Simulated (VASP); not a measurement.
# Na3Lu (Pm-3m) in VASP: a series of runs

Na3Lu is run at these levels: LDA; tasks: single point.

Everything below comes from runs of VASP 6.6.1. Logs are shortened: lines on timing, memory, paths and dates and some standing lists are left out, and cuts for length are marked.

### 1 The cell of the first run

The structure is cubic, space group Pm-3m (No. 221). Conventional cell: a = 4.969 Å, b = 4.969 Å, c = 4.969 Å, α = 90.00°, β = 90.00°, γ = 90.00°. Na (site symmetry 4/mmm) has 8 Na at 3.51 Å and 4 Lu at 3.51 Å within 4.6 Å. Within 4.6 Å of Lu (site symmetry m-3m) lie 12 Na at 3.51 Å.

### 2 Single point, LDA

The input, INCAR:

```
SYSTEM = Na3Lu
  ALGO = Normal
  EDIFF = 1E-6
  ENCUT = 1130
  GGA = CA
  GGA_COMPAT = .FALSE.
  ISIF = 2
  ISMEAR = -1
  LASPH = .TRUE.
  LCHARG = .FALSE.
  LREAL = .FALSE.
  LWAVE = .FALSE.
  NBANDS = 34
  NELM = 120
  PREC = Accurate
  SIGMA = 0.1
```

The input, KPOINTS:

```
k-points
0
G
  4 4 4
  0 0 0
```

The input, POSCAR:

```
Na3Lu
1.0
    4.9690515622      0.0000000000      0.0000000000
    0.0000000000      4.9690515622      0.0000000000
    0.0000000000      0.0000000000      4.9690515622
Na Lu
3 1
Direct
    0.0000000000      0.0000000000      0.0000000000
    0.0000000000      0.5000000000      0.5000000000
    0.5000000000      0.0000000000      0.5000000000
    0.5000000000      0.5000000000      0.0000000000
```

Potentials or basis: VASP PAW PBE potentials, release 64 (Na_sv, Lu).

Run with:

```console
> cat potpaw_PBE.64/Na_sv/POTCAR potpaw_PBE.64/Lu/POTCAR > POTCAR
> mpirun -np 1 vasp_std > vasp.out
```

OUTCAR:

```text
SYSTEM = Na3Lu
   EDIFF = 1E-6
   ENCUT = 1130
   GGA = CA
   ISIF = 2
   ISMEAR = -1
   LASPH = .TRUE.
   LREAL = .FALSE.
   NELM = 120
   PREC = Accurate

 ion  position               nearest neighbor table
   1  0.000  0.000  0.000-
   2  0.000  0.500  0.500-
   3  0.500  0.000  0.500-
   4  0.500  0.500  0.000-

  LATTYP: Found a simple cubic cell.
 ALAT       =     4.9690515622

  Lattice vectors:

 A1 = (   4.9690515622,   0.0000000000,   0.0000000000)
 A2 = (   0.0000000000,   4.9690515622,   0.0000000000)
 A3 = (   0.0000000000,   0.0000000000,   4.9690515622)

Analysis of symmetry for initial positions (statically):
=====================================================================
 Subroutine PRICEL returns:
 Original cell was already a primitive cell.

 Routine SETGRP: Setting up the symmetry group for a
 simple cubic supercell.

 Subroutine GETGRP returns: Found 48 space group operations
 (whereof 16 operations were pure point group operations)
 out of a pool of 48 trial point group operations.

The static configuration has the point symmetry D_4h.
 The point group associated with its full space group is O_h .

Analysis of symmetry for dynamics (positions and initial velocities):
=====================================================================
 Subroutine PRICEL returns:
 Original cell was already a primitive cell.

 Routine SETGRP: Setting up the symmetry group for a
 simple cubic supercell.

 Subroutine GETGRP returns: Found 48 space group operations
 (whereof 16 operations were pure point group operations)
 out of a pool of 48 trial point group operations.

The dynamic configuration has the point symmetry D_4h.
 The point group associated with its full space group is O_h .

 Subroutine INISYM returns: Found 48 space group operations
 (whereof 16 operations are pure point group operations),
 and found     1 'primitive' translations

----------------------------------------------------------------------------------------

                                     Primitive cell

  volume of cell :     122.6932

  direct lattice vectors                    reciprocal lattice vectors
     4.969051562  0.000000000  0.000000000     0.201245648  0.000000000  0.000000000
     0.000000000  4.969051562  0.000000000     0.000000000  0.201245648  0.000000000
     0.000000000  0.000000000  4.969051562     0.000000000  0.000000000  0.201245648

  length of vectors
     4.969051562  4.969051562  4.969051562     0.201245648  0.201245648  0.201245648

  position of ions in fractional coordinates (direct lattice)
     0.000000000  0.000000000  0.000000000
     0.000000000  0.500000000  0.500000000
     0.500000000  0.000000000  0.500000000
     0.500000000  0.500000000  0.000000000

  ion indices of the primitive-cell ions
   primitive index   ion index
                 1           1
                 2           2
                 3           3
                 4           4

----------------------------------------------------------------------------------------

 KPOINTS: k-points

Automatic generation of k-mesh.
 Grid dimensions read from file:
 generate k-points for:    4    4    4

 Generating k-lattice:

  Cartesian coordinates                     Fractional coordinates (reciprocal lattice)
     0.050311412  0.000000000  0.000000000     0.250000000  0.000000000  0.000000000
     0.000000000  0.050311412  0.000000000     0.000000000  0.250000000  0.000000000
     0.000000000  0.000000000  0.050311412     0.000000000  0.000000000  0.250000000

  Length of vectors
     0.050311412  0.050311412  0.050311412

  Shift w.r.t. Gamma in fractional coordinates (k-lattice)
     0.000000000  0.000000000  0.000000000

 Subroutine IBZKPT returns following result:
 ===========================================

 Found     10 irreducible k-points:

 Following reciprocal coordinates:
            Coordinates               Weight
  0.000000  0.000000  0.000000      1.000000
  0.250000  0.000000  0.000000      6.000000
  0.500000  0.000000  0.000000      3.000000
  0.250000  0.250000  0.000000     12.000000
  0.500000  0.250000  0.000000     12.000000
  0.500000  0.500000  0.000000      3.000000
  0.250000  0.250000  0.250000      8.000000
  0.500000  0.250000  0.250000     12.000000
  0.500000  0.500000  0.250000      6.000000
  0.500000  0.500000  0.500000      1.000000
   k-points           NKPTS =     10   k-points in BZ     NKDIM =     10   number of bands    NBANDS=     34
   number of dos      NEDOS =    301   number of ions     NIONS =      4
   total plane-waves  NPLWV = 157464
   dimension x,y,z NGX =    54 NGY =   54 NGZ =   54
   dimension x,y,z NGXF=   108 NGYF=  108 NGZF=  108
   ions per type =               3   1
   NGX,Y,Z   is equivalent  to a cutoff of  18.07, 18.07, 18.07 a.u.
   NGXF,Y,Z  is equivalent  to a cutoff of  36.13, 36.13, 36.13 a.u.
 SYSTEM =  Na3Lu
   PREC   = accura    normal or accurate (medium, high low for compatibility)
   ISTART =      0    job   : 0-new  1-cont  2-samecut
   ICHARG =      2    charge: 1-file 2-atom 10-const
   ISPIN  =      1    spin polarized calculation?
   LNONCOLLINEAR =      F non collinear calculations
   LSORBIT =      F    spin-orbit coupling
   LASPH  =      T    aspherical Exc in radial PAW
   ENCUT  = 1130.0 eV  83.05 Ry    9.11 a.u.  13.62 13.62 13.62*2*pi/ulx,y,z
   NELM   =    120;   NELMIN=  2; NELMDL= -5     # of ELM steps
   EDIFF  = 0.1E-05   stopping-criterion for ELM
   LREAL  =      F    real-space projection
   EDIFFG = 0.1E-04   stopping-criterion for IOM
   NSW    =      0    number of steps for IOM
   IBRION =     -1    ionic relax: 0-MD 1-quasi-New 2-CG
   NFREE  =      0    steps in history (QN), initial steepest desc. (CG)
   ISIF   =      2    stress and relaxation
   ISYM   =      2    0-nonsym 1-usesym 2-fastsym
   POTIM  = 0.5000    time-step for ionic-motion
   TEBEG  =    0.0;   TEEND  =   0.0 temperature during run
   PSTRESS=    0.0 pullay stress
   NELECT =      52.0000    total number of electrons
   NUPDOWN=      -1.0000    fix difference up-down
   EMIN   =  10.00;   EMAX   =-10.00  energy-range for DOS
   EFERMI =   0.00;   METHOD = LEGACY
   ISMEAR =    -1;   SIGMA  =   0.10  broadening in eV -4-tet -1-fermi 0-gaus
   EFERMI_NEDOS =   21; number of points for ismear=-14 and -15
   IALGO  =     38    algorithm
   IMIX   =      4    mixing-type and parameters
     AMIX     =   0.40;   BMIX     =  1.00
     AMIX_MAG =   1.60;   BMIX_MAG =  1.00
  volume/ion in A,a.u.               =      30.67       206.99
  Fermi-wavevector in a.u.,A,eV,Ry     =   1.229709  2.323814 20.574524  1.512185
  Thomas-Fermi vector in A             =   2.364586
   LORBIT       =      0    0 simple, 1 ext, 2 COOP (PROOUT), +10 PAW based schemes
   GGA     = CA    functional components
   LHFCALC =     F    Hartree Fock is set to
   AEXX    =    0.0000 exact exchange contribution
   IVDW    =     0    specifies the selected vdW correction
   LEPSILON=     F    determine dielectric tensor
   LRPA    =     F    only Hartree local field effects (RPA)
 non-spin polarized calculation
  energy-cutoff  :     1130.00
  volume of cell :      122.69
 maximum number of plane-waves:     10635
   NGX = 27   NGY = 27   NGZ = 27

 number of electron      51.9999983 magnetization

 Free energy of the ion-electron system (eV)
  ---------------------------------------------------
  ext. energy  EPLUGINS =         0.00000000
  ---------------------------------------------------
  free energy    TOTEN  =        -7.99153426 eV

  energy without entropy =       -7.86673458  energy(sigma->0) =       -7.92913442

 E-fermi :   1.1590     XC(G=0):  -8.1969

 val. band max:        1.0505689727   @ k =   0.0000   0.0000   0.0000
 cond. band min:       1.1738729068   @ k =   0.5000   0.2500   0.0000
 fundamental gap:      0.1233039341
 Fermi energy:         1.1589739154

 k-point     1 :       0.0000    0.0000    0.0000
  band No.  band energies     occupation
      1     -56.3059      2.00000
      2     -50.5232      2.00000
      3     -50.5182      2.00000
      4     -50.5182      2.00000
      5     -27.0970      2.00000
      6     -27.0970      2.00000
[... 26 lines left out ...]
     33       3.4361      0.00000
     34       7.9254      0.00000

 k-point     2 :       0.2500    0.0000    0.0000
  band No.  band energies     occupation
      1     -56.3059      2.00000
      2     -50.5225      2.00000
      3     -50.5188      2.00000
      4     -50.5181      2.00000
      5     -27.0984      2.00000
      6     -27.0967      2.00000
[... 26 lines left out ...]
     33       4.8112      0.00000
     34       7.0869      0.00000

 k-point     3 :       0.5000    0.0000    0.0000
  band No.  band energies     occupation
      1     -56.3059      2.00000
      2     -50.5215      2.00000
      3     -50.5198      2.00000
      4     -50.5181      2.00000
      5     -27.0998      2.00000
      6     -27.0965      2.00000
[... 26 lines left out ...]
     33       4.5985      0.00000
     34       6.4729      0.00000

 k-point     4 :       0.2500    0.2500    0.0000
  band No.  band energies     occupation
      1     -56.3059      2.00000
      2     -50.5220      2.00000
      3     -50.5190      2.00000
      4     -50.5185      2.00000
      5     -27.0985      2.00000
      6     -27.0982      2.00000
[... 26 lines left out ...]
     33       5.1089      0.00000
     34       6.5639      0.00000

 k-point     5 :       0.5000    0.2500    0.0000
  band No.  band energies     occupation
      1     -56.3059      2.00000
      2     -50.5210      2.00000
      3     -50.5198      2.00000
      4     -50.5186      2.00000
      5     -27.0999      2.00000
      6     -27.0982      2.00000
[... 103 lines left out ...]
 k-point     8 :       0.5000    0.2500    0.2500
  band No.  band energies     occupation
      1     -56.3059      2.00000
      2     -50.5207      2.00000
      3     -50.5198      2.00000
      4     -50.5190      2.00000
      5     -27.1000      2.00000
      6     -27.0983      2.00000
[... 26 lines left out ...]
     33       3.9620      0.00000
     34       6.1293      0.00000

 k-point     9 :       0.5000    0.5000    0.2500
  band No.  band energies     occupation
      1     -56.3058      2.00000
      2     -50.5198      2.00000
      3     -50.5198      2.00000
      4     -50.5198      2.00000
      5     -27.1001      2.00000
      6     -27.1001      2.00000
[... 26 lines left out ...]
     33       4.1805      0.00000
     34       6.0581      0.00000

 k-point    10 :       0.5000    0.5000    0.5000
  band No.  band energies     occupation
      1     -56.3058      2.00000
      2     -50.5198      2.00000
      3     -50.5198      2.00000
      4     -50.5198      2.00000
      5     -27.1002      2.00000
      6     -27.1002      2.00000
[... 26 lines left out ...]
     33       3.3385      0.00000
     34       6.1208      0.00000

------------------------ aborting loop because EDIFF is reached ----------------------------------------

  FORCE on cell =-STRESS in cart. coord.  units (eV):
  Direction    XX          YY          ZZ          XY          YZ          ZX
  --------------------------------------------------------------------------------------
  -------------------------------------------------------------------------------------
  Total       -0.1536023     -0.1536023     -0.1536023     -0.0000000      0.0000000      0.0000000
  in kB       -2.0058005     -2.0058005     -2.0058005     -0.0000000      0.0000000      0.0000000
  external PRESSURE =      -2.0058005 kB  Pullay stress =       0.0000000 kB

 VOLUME and BASIS-vectors are now :
 -----------------------------------------------------------------------------
  energy-cutoff  :     1130.00
  volume of cell :      122.69
      direct lattice vectors                 reciprocal lattice vectors
     4.969051562  0.000000000  0.000000000     0.201245648  0.000000000  0.000000000
     0.000000000  4.969051562  0.000000000     0.000000000  0.201245648  0.000000000
     0.000000000  0.000000000  4.969051562     0.000000000  0.000000000  0.201245648

 POSITION                                       TOTAL-FORCE (eV/Angst)
 -----------------------------------------------------------------------------------
      0.00000      0.00000      0.00000         0.000000      0.000000      0.000000
      0.00000      2.48453      2.48453         0.000000      0.000000      0.000000
      2.48453      0.00000      2.48453         0.000000      0.000000      0.000000
      2.48453      2.48453      0.00000         0.000000      0.000000      0.000000
 -----------------------------------------------------------------------------------
    total drift:                                0.000000      0.000000      0.000000

  FREE ENERGIE OF THE ION-ELECTRON SYSTEM (eV)
  ---------------------------------------------------
  free  energy   TOTEN  =        -7.9915342560 eV

  energy  without entropy=       -7.8667345794  energy(sigma->0) =       -7.92913442
```

Run time: 62 s. Hardware: 1 thread of Intel Xeon 6975P-C (Granite Rapids), shared host; peak memory 0.38 GiB.

What came out:

```yaml
Free_energy: -7.9915 eV
Pressure: -0.2 GPa
Band_gap_on_the_k_mesh: zero (bands 26 and 27 overlap by 0.92 eV)
```

Caveat: the PAW data sets were made with another functional, which shifts forces and pressure a little; spin-orbit coupling is left out, which moves the levels of the heavy elements.

### 3 Single point, LDA

The input, INCAR:

```
  PREC = Accurate
  ENCUT = 1130
  EDIFF = 1E-6
  ISMEAR = -1
  SIGMA = 0.1
  LREAL = F
  LASPH = T
  NELM = 120
  ALGO = Normal
  ISIF = 2
  LWAVE = F
  LCHARG = F
  GGA = CA
  NBANDS = 34
  GGA_COMPAT = F
```

The input, KPOINTS:

```
Automatic mesh
0
Gamma
  4 4 4
```

POSCAR is that of step 2.

Potentials or basis: VASP PAW PBE potentials, release 64 (Na_sv, Lu).

Run with:

```console
> cat potpaw_PBE.64/Na_sv/POTCAR potpaw_PBE.64/Lu/POTCAR > POTCAR
> mpirun -np 1 vasp_std > vasp.out
```

OUTCAR:

```text
PREC = Accurate
   ENCUT = 1130
   EDIFF = 1E-6
   ISMEAR = -1
   LREAL = F
   LASPH = T
   NELM = 120
   ISIF = 2
   GGA = CA

 ion  position               nearest neighbor table
   1  0.000  0.000  0.000-
   2  0.000  0.500  0.500-
   3  0.500  0.000  0.500-
   4  0.500  0.500  0.000-

  LATTYP: Found a simple cubic cell.
 ALAT       =     4.9690515622

  Lattice vectors:

 A1 = (   4.9690515622,   0.0000000000,   0.0000000000)
 A2 = (   0.0000000000,   4.9690515622,   0.0000000000)
 A3 = (   0.0000000000,   0.0000000000,   4.9690515622)

Analysis of symmetry for initial positions (statically):
=====================================================================
 Subroutine PRICEL returns:
 Original cell was already a primitive cell.

 Routine SETGRP: Setting up the symmetry group for a
 simple cubic supercell.

 Subroutine GETGRP returns: Found 48 space group operations
[... 150 lines left out ...]
  ---------------------------------------------------
  free energy    TOTEN  =        -7.99153426 eV

  energy without entropy =       -7.86673458  energy(sigma->0) =       -7.92913442

 E-fermi :   1.1590     XC(G=0):  -8.1969

 val. band max:        1.0505689727   @ k =   0.0000   0.0000   0.0000
 cond. band min:       1.1738729068   @ k =   0.5000   0.2500   0.0000
 fundamental gap:      0.1233039341
 Fermi energy:         1.1589739154

 k-point     1 :       0.0000    0.0000    0.0000
  band No.  band energies     occupation
      1     -56.3059      2.00000
      2     -50.5232      2.00000
      3     -50.5182      2.00000
      4     -50.5182      2.00000
      5     -27.0970      2.00000
      6     -27.0970      2.00000
[... 359 lines left out ...]
     33       3.3385      0.00000
     34       6.1208      0.00000

------------------------ aborting loop because EDIFF is reached ----------------------------------------

  FORCE on cell =-STRESS in cart. coord.  units (eV):
  Direction    XX          YY          ZZ          XY          YZ          ZX
  --------------------------------------------------------------------------------------
  -------------------------------------------------------------------------------------
  Total       -0.1536023     -0.1536023     -0.1536023     -0.0000000      0.0000000      0.0000000
  in kB       -2.0058005     -2.0058005     -2.0058005     -0.0000000      0.0000000      0.0000000
  external PRESSURE =      -2.0058005 kB  Pullay stress =       0.0000000 kB

 VOLUME and BASIS-vectors are now :
 -----------------------------------------------------------------------------
  energy-cutoff  :     1130.00
  volume of cell :      122.69
      direct lattice vectors                 reciprocal lattice vectors
     4.969051562  0.000000000  0.000000000     0.201245648  0.000000000  0.000000000
     0.000000000  4.969051562  0.000000000     0.000000000  0.201245648  0.000000000
     0.000000000  0.000000000  4.969051562     0.000000000  0.000000000  0.201245648

 POSITION                                       TOTAL-FORCE (eV/Angst)
 -----------------------------------------------------------------------------------
      0.00000      0.00000      0.00000         0.000000      0.000000      0.000000
      0.00000      2.48453      2.48453         0.000000      0.000000      0.000000
      2.48453      0.00000      2.48453         0.000000      0.000000      0.000000
      2.48453      2.48453      0.00000         0.000000      0.000000      0.000000
 -----------------------------------------------------------------------------------
    total drift:                                0.000000      0.000000      0.000000

  FREE ENERGIE OF THE ION-ELECTRON SYSTEM (eV)
  ---------------------------------------------------
  free  energy   TOTEN  =        -7.9915342560 eV

  energy  without entropy=       -7.8667345794  energy(sigma->0) =       -7.92913442
```

OSZICAR:

```text
N       E                     dE             d eps       ncg     rms          rms(c)
DAV:   1     0.900987946749E+03    0.90099E+03   -0.33759E+04   932   0.599E+03
DAV:   2     0.141190486879E+03   -0.75980E+03   -0.70615E+03   976   0.910E+02
DAV:   3     0.427787057358E+01   -0.13691E+03   -0.13464E+03   888   0.287E+02
DAV:   4    -0.745674254120E+01   -0.11735E+02   -0.11550E+02  1054   0.763E+01
DAV:   5    -0.820266230830E+01   -0.74592E+00   -0.74431E+00  1034   0.160E+01    0.383E+00
DAV:   6    -0.802270180971E+01    0.17996E+00   -0.91746E-01  1022   0.757E+00    0.131E+00
DAV:   7    -0.799550863631E+01    0.27193E-01   -0.11171E-01  1104   0.173E+00    0.315E-01
DAV:   8    -0.799161687561E+01    0.38918E-02   -0.11131E-02  1028   0.852E-01    0.128E-01
DAV:   9    -0.799153919432E+01    0.77681E-04   -0.12746E-03  1006   0.207E-01    0.607E-02
DAV:  10    -0.799154374495E+01   -0.45506E-05   -0.35348E-04   940   0.101E-01    0.131E-02
DAV:  11    -0.799153853724E+01    0.52077E-05   -0.15753E-05   768   0.191E-02    0.104E-02
DAV:  12    -0.799153477862E+01    0.37586E-05   -0.36560E-05   820   0.232E-02    0.736E-03
DAV:  13    -0.799153425599E+01    0.52262E-06   -0.37943E-06   730   0.119E-02
   1 F= -.79915343E+01 E0= -.79291344E+01  d E =-.124800E+00
```

It took 3 min on 1 thread of Intel Xeon 6975P-C (Granite Rapids), shared host; peak memory 0.38 GiB.

What came out:

```
Free energy            : -7.9915 eV
Pressure               : -0.2 GPa
Band gap on the k mesh : zero (bands 26 and 27 overlap by 0.92 eV)
```

Caveat: the PAW data sets were made with another functional, which shifts forces and pressure a little; spin-orbit coupling is left out, which moves the levels of the heavy elements.

The gap in the log of VASP goes by the Fermi energy; the results here count the filled bands.